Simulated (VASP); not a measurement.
# Al4AgP4 in VASP: single point with PBE+D3(BJ)

Aim: the single point of Al4AgP4 with PBE+D3(BJ).

All numbers are computed with VASP 6.6.1; they aren't measurements. Logs are shortened: lines on timing, memory, paths and dates and some standing lists are left out, and cuts for length are marked.

## 1. The cell of the first run

The cell holds a slab with vacuum, 9 atoms: a = 7.853 Å, b = 7.853 Å, c = 17.309 Å, α = 90.00°, β = 90.00°, γ = 120.00°.

## 2. Single point, PBE+D3(BJ), collinear spin

INCAR

```
ALGO = Normal
DIPOL = 0.5 0.5 0.253
EDIFF = 1E-6
ENCUT = 400
GGA = PE
GGA_COMPAT = False
IDIPOL = 3
ISIF = 2
ISMEAR = 0
ISPIN = 2
IVDW = 12
LASPH = True
LCHARG = True
LDIPOL = True
LELF = True
LMAXMIX = 4
LORBIT = 11
LREAL = False
LVACPOTAV = True
LVHAR = True
LWAVE = False
MAGMOM = 0 0 0 0 0 0 0 0 1
NBANDS = 36
NELM = 200
NELMDL = -8
PREC = Accurate
SIGMA = 0.05
```

KPOINTS

```
k-points
0
Gamma
  6 6 1
```

POSCAR

```
Al4AgP4
1.0
    7.8526112915     -0.0000000001      0.0000000000
   -3.9263056457      6.8005608646      0.0000000000
    0.0000000000      0.0000000000     17.3087508995
Al P Ag
4 4 1
Direct
    0.1666666667      0.3333333333      0.2316025531
    0.1666666667      0.8333333333      0.2316025531
    0.6666666667      0.3333333333      0.2316025531
    0.6666666667      0.8333333333      0.2316025531
    0.3333333333      0.1666666667      0.2310969765
    0.3333333333      0.6666666667      0.2310969765
    0.8333333333      0.1666666667      0.2310969765
    0.8333333333      0.6666666667      0.2310969765
    0.5000000000      0.5000000000      0.4222575587
```

Potentials or basis: VASP PAW PBE potentials, release 64 (Al, P, Ag).

Run with:

```console
$ cat potpaw_PBE.64/Al/POTCAR potpaw_PBE.64/P/POTCAR potpaw_PBE.64/Ag/POTCAR > POTCAR
$ mpirun -np 1 vasp_std > vasp.out
```

OUTCAR:

```text
EDIFF = 1E-6
   ENCUT = 400
   GGA = PE
   ISIF = 2
   ISMEAR = 0
   ISPIN = 2
   IVDW = 12
   LASPH = True
   LORBIT = 11
   LREAL = False
   NELM = 200
   NELMDL = -8
   PREC = Accurate
 IVDW          = 12

 ion  position               nearest neighbor table
   1  0.167  0.333  0.232-   5 2.27   7 2.27   6 2.27
   2  0.167  0.833  0.232-   6 2.27   8 2.27   5 2.27
   3  0.667  0.333  0.232-   7 2.27   5 2.27   8 2.27
   4  0.667  0.833  0.232-   8 2.27   6 2.27   7 2.27
   5  0.333  0.167  0.231-   1 2.27   3 2.27   2 2.27
   6  0.333  0.667  0.231-   2 2.27   4 2.27   1 2.27
   7  0.833  0.167  0.231-   3 2.27   1 2.27   4 2.27
   8  0.833  0.667  0.231-   4 2.27   2 2.27   3 2.27
   9  0.500  0.500  0.422-

  LATTYP: Found a hexagonal cell.
 ALAT       =     7.8526112915
 C/A-ratio  =     2.2042031952

  Lattice vectors:

 A1 = (   7.8526112915,  -0.0000000001,   0.0000000000)
 A2 = (  -3.9263056457,   6.8005608646,   0.0000000000)
 A3 = (   0.0000000000,   0.0000000000,  17.3087508995)

Analysis of symmetry for initial positions (statically):
=====================================================================
 Subroutine PRICEL returns:
 Original cell was already a primitive cell.

 Routine SETGRP: Setting up the symmetry group for a
 hexagonal supercell.

 Subroutine GETGRP returns: Found  6 space group operations
 (whereof  2 operations were pure point group operations)
 out of a pool of 24 trial point group operations.

The static configuration has the point symmetry C_1h.
 The point group associated with its full space group is C_3v.

Analysis of symmetry for dynamics (positions and initial velocities):
=====================================================================
 Subroutine PRICEL returns:
 Original cell was already a primitive cell.

 Routine SETGRP: Setting up the symmetry group for a
 hexagonal supercell.

 Subroutine GETGRP returns: Found  6 space group operations
 (whereof  2 operations were pure point group operations)
 out of a pool of 24 trial point group operations.

The dynamic configuration has the point symmetry C_1h.
 The point group associated with its full space group is C_3v.

Analysis of structural, dynamic, and magnetic symmetry:
=====================================================================
 Subroutine PRICEL returns:
 Original cell was already a primitive cell.

 Routine SETGRP: Setting up the symmetry group for a
 hexagonal supercell.

 Subroutine GETGRP returns: Found  6 space group operations
 (whereof  2 operations were pure point group operations)
 out of a pool of 24 trial point group operations.

The overall configuration has the point symmetry C_1h.
 The point group associated with its full space group is C_3v.

 Subroutine INISYM returns: Found  6 space group operations
 (whereof  2 operations are pure point group operations),
 and found     1 'primitive' translations

----------------------------------------------------------------------------------------

                                     Primitive cell

  volume of cell :     924.3247

  direct lattice vectors                    reciprocal lattice vectors
     7.852611291 -0.000000000  0.000000000     0.127346174  0.073523348  0.000000000
    -3.926305646  6.800560865  0.000000000     0.000000000  0.147046695  0.000000000
     0.000000000  0.000000000 17.308750900     0.000000000  0.000000000  0.057774244

  length of vectors
     7.852611291  7.852611292 17.308750900     0.147046695  0.147046695  0.057774244

  position of ions in fractional coordinates (direct lattice)
     0.166666667  0.333333333  0.231602553
     0.166666667  0.833333333  0.231602553
     0.666666667  0.333333333  0.231602553
     0.666666667  0.833333333  0.231602553
     0.333333333  0.166666667  0.231096976
     0.333333333  0.666666667  0.231096976
[... 56 lines left out ...]
   ions per type =               4   4   1
   NGX,Y,Z   is equivalent  to a cutoff of  11.43, 11.43, 11.53 a.u.
   NGXF,Y,Z  is equivalent  to a cutoff of  22.86, 22.86, 23.05 a.u.
 SYSTEM =  unknown system
   PREC   = accura    normal or accurate (medium, high low for compatibility)
   ISTART =      0    job   : 0-new  1-cont  2-samecut
   ICHARG =      2    charge: 1-file 2-atom 10-const
   ISPIN  =      2    spin polarized calculation?
   LNONCOLLINEAR =      F non collinear calculations
   LSORBIT =      F    spin-orbit coupling
   LASPH  =      T    aspherical Exc in radial PAW
   ENCUT  =  400.0 eV  29.40 Ry    5.42 a.u.  12.81 12.81 28.23*2*pi/ulx,y,z
   NELM   =    200;   NELMIN=  2; NELMDL= -8     # of ELM steps
   EDIFF  = 0.1E-05   stopping-criterion for ELM
   LREAL  =      F    real-space projection
   EDIFFG = 0.1E-04   stopping-criterion for IOM
   NSW    =      0    number of steps for IOM
   IBRION =     -1    ionic relax: 0-MD 1-quasi-New 2-CG
   NFREE  =      0    steps in history (QN), initial steepest desc. (CG)
   ISIF   =      2    stress and relaxation
   ISYM   =      2    0-nonsym 1-usesym 2-fastsym
   POTIM  = 0.5000    time-step for ionic-motion
   TEBEG  =    0.0;   TEEND  =   0.0 temperature during run
   PSTRESS=    0.0 pullay stress
   NELECT =      43.0000    total number of electrons
   NUPDOWN=      -1.0000    fix difference up-down
   EMIN   =  10.00;   EMAX   =-10.00  energy-range for DOS
   EFERMI =   0.00;   METHOD = LEGACY
   ISMEAR =     0;   SIGMA  =   0.05  broadening in eV -4-tet -1-fermi 0-gaus
   EFERMI_NEDOS =   21; number of points for ismear=-14 and -15
   IALGO  =     38    algorithm
   IMIX   =      4    mixing-type and parameters
     AMIX     =   0.40;   BMIX     =  1.00
     AMIX_MAG =   1.60;   BMIX_MAG =  1.00
  volume/ion in A,a.u.               =     102.70       693.07
  Fermi-wavevector in a.u.,A,eV,Ry     =   0.588784  1.112641  4.716688  0.346667
  Thomas-Fermi vector in A             =   1.636183
   LORBIT       =     11    0 simple, 1 ext, 2 COOP (PROOUT), +10 PAW based schemes
   GGA     = PE    functional components
   LHFCALC =     F    Hartree Fock is set to
   AEXX    =    0.0000 exact exchange contribution
   IVDW    =    12    specifies the selected vdW correction
   LEPSILON=     F    determine dielectric tensor
   LRPA    =     F    only Hartree local field effects (RPA)
 spin polarized calculation
 Gauss-broadening in eV      SIGMA  =   0.05
  energy-cutoff  :      400.00
  volume of cell :      924.32
 maximum number of plane-waves:     16870
 NGX is ok and might be reduce to    54
   NGX = 25   NGY = 25   NGZ = 57

 dipolmoment           0.000000      0.000000     -0.004017 electrons x Angstroem

 number of electron      42.9999999 magnetization       0.9999985

 dipolmoment           0.000000      0.000000      0.050752 electrons x Angstroem

 Free energy of the ion-electron system (eV)
  ---------------------------------------------------
  ext. energy  EPLUGINS =         0.00000000
  ---------------------------------------------------
  free energy    TOTEN  =       -37.74387041 eV

  energy without entropy =      -37.74387001  energy(sigma->0) =      -37.74387021

 E-fermi :  -2.2257     XC(G=0):  -2.8354

 val. band max:       -2.3727065542   @ k =   0.3333   0.3333   0.0000
 cond. band min:      -2.0876288704   @ k =   0.0000   0.0000   0.0000
 fundamental gap:      0.2850776838
 Fermi energy:        -2.2257194287

 spin component 1

 k-point     1 :       0.0000    0.0000    0.0000
  band No.  band energies     occupation
      1     -14.0456      1.00000
      2     -12.7446      1.00000
      3     -12.7446      1.00000
      4     -12.7167      1.00000
      5      -8.7244      1.00000
      6      -8.7014      1.00000
[... 241 lines left out ...]
     32       1.0765      0.00000
     33       1.4681      0.00000
 Fermi energy:        -2.2257194287

 spin component 2

 k-point     1 :       0.0000    0.0000    0.0000
  band No.  band energies     occupation
      1     -14.0312      1.00000
      2     -12.7228      1.00000
      3     -12.7228      1.00000
      4     -12.7104      1.00000
      5      -8.7069      1.00000
      6      -8.6964      1.00000
[... 241 lines left out ...]
     32       1.1345      0.00000
     33       1.7038      0.00000
 [bands above 33 left out]

------------------------ aborting loop because EDIFF is reached ----------------------------------------

 Edisp (eV)   -1.23449

 E8    (eV) :    -0.5437

  FORCE on cell =-STRESS in cart. coord.  units (eV):
  Direction    XX          YY          ZZ          XY          YZ          ZX
  --------------------------------------------------------------------------------------
  -------------------------------------------------------------------------------------
  Total      -0.21791    -0.21791    -1.37868     0.00000     0.00000     0.00000
  in kB      -0.37771    -0.37771    -2.38974     0.00000     0.00000     0.00000
  external pressure =       -1.05 kB  Pullay stress =        0.00 kB

 VOLUME and BASIS-vectors are now :
 -----------------------------------------------------------------------------
  energy-cutoff  :      400.00
  volume of cell :      924.32
      direct lattice vectors                 reciprocal lattice vectors
     7.852611291 -0.000000000  0.000000000     0.127346174  0.073523348  0.000000000
    -3.926305646  6.800560865  0.000000000     0.000000000  0.147046695  0.000000000
     0.000000000  0.000000000 17.308750900     0.000000000  0.000000000  0.057774244

 POSITION                                       TOTAL-FORCE (eV/Angst)
 -----------------------------------------------------------------------------------
      0.00000      2.26685      4.00875         0.015750      0.009093      0.120430
     -1.96315      5.66713      4.00875         0.000000      0.000000     -0.023008
      3.92631      2.26685      4.00875        -0.015750      0.009093      0.120430
      1.96315      5.66713      4.00875        -0.000000     -0.018186      0.120430
      1.96315      1.13343      4.00000        -0.000000     -0.015535      0.019314
     -0.00000      4.53371      4.00000        -0.013453      0.007767      0.019314
      5.88946      1.13343      4.00000         0.000000      0.000000     -0.004875
      3.92631      4.53371      4.00000         0.013453      0.007767      0.019314
      1.96315      3.40028      7.30875         0.000000      0.000000     -0.391349
 -----------------------------------------------------------------------------------
    total drift:                                0.000001     -0.000000      0.000868

  FREE ENERGIE OF THE ION-ELECTRON SYSTEM (eV)
  ---------------------------------------------------
  free  energy   TOTEN  =       -38.9783617977 eV

  energy  without entropy=      -38.9783613968  energy(sigma->0) =      -38.97836160

 vacuum level on the upper side and lower side of the slab         2.120         1.948

 total charge

# of ion       s       p       d       tot
------------------------------------------
    1        0.413   0.373   0.000   0.787
    2        0.414   0.375   0.000   0.789
    3        0.413   0.373   0.000   0.787
    4        0.413   0.373   0.000   0.787
    5        1.007   1.592   0.000   2.599
    6        1.007   1.592   0.000   2.599
    7        1.004   1.598   0.000   2.602
    8        1.007   1.592   0.000   2.599
    9        0.369   0.009   9.322   9.700
--------------------------------------------------
tot          6.048   7.879   9.322  23.249

 magnetization (x)

# of ion       s       p       d       tot
------------------------------------------
    1       -0.000  -0.000   0.000  -0.000
    2        0.001   0.004   0.000   0.005
    3       -0.000  -0.000   0.000  -0.000
    4       -0.000  -0.000   0.000  -0.000
    5        0.002   0.012   0.000   0.014
    6        0.002   0.012   0.000   0.014
    7        0.000  -0.000   0.000   0.000
    8        0.002   0.012   0.000   0.014
    9        0.334   0.001  -0.020   0.314
--------------------------------------------------
tot          0.342   0.039  -0.020   0.360
```

Run time: 39 min. Hardware: 1 thread of Intel Xeon 8259CL, shared host; peak memory 1.1 GiB.

What came out:

* Free energy: -38.9784 eV
* Largest force: 0.391 eV/Å
* Band gap on the k mesh: 0.29 eV (least direct gap 0.55 eV)
* Net moment: 1.00 μB per cell
* Site moments: Al -0.00, +0.01 (each value once); P +0.01, +0.00 (each value once); Ag +0.31 μB
* Valence electrons inside the program's atomic spheres: Al 0.79; P 2.60; Ag 9.70
* Dispersion energy per atom: -0.137 eV

Forces in eV/Å, atoms in the order of the input:
```
Al   0.016  0.009  0.120
Al   0.000  0.000 -0.023
Al  -0.016  0.009  0.120
Al   0.000 -0.018  0.120
P    0.000 -0.016  0.019
P   -0.013  0.008  0.019
P    0.000  0.000 -0.005
P    0.013  0.008  0.019
Ag   0.000  0.000 -0.391
```

Levels at points of the mesh, in eV from the valence-band top:
Spin up:
```
           k point  band 18  band 19  band 20  band 21  band 22  band 23  band 24  band 25  band 26  band 27
(0.00, 0.00, 0.00)    -1.99    -1.39    -1.39    -1.37    -0.27     1.29     1.29     1.29     1.42     1.53
(0.50, 0.00, 0.00)    -2.51    -2.35    -1.47    -1.45    -0.02     1.86     1.94     1.95     1.97     3.04
```
Spin down:
| k point | band 19 | band 20 | band 21 | band 22 | band 23 | band 24 |
| --- | --- | --- | --- | --- | --- | --- |
| (0.00, 0.00, 0.00) | -1.36 | -1.35 | -1.35 | 0.29 | 1.31 | 1.31 |
| (0.50, 0.00, 0.00) | -2.32 | -1.43 | -1.41 | 0.59 | 1.90 | 1.96 |
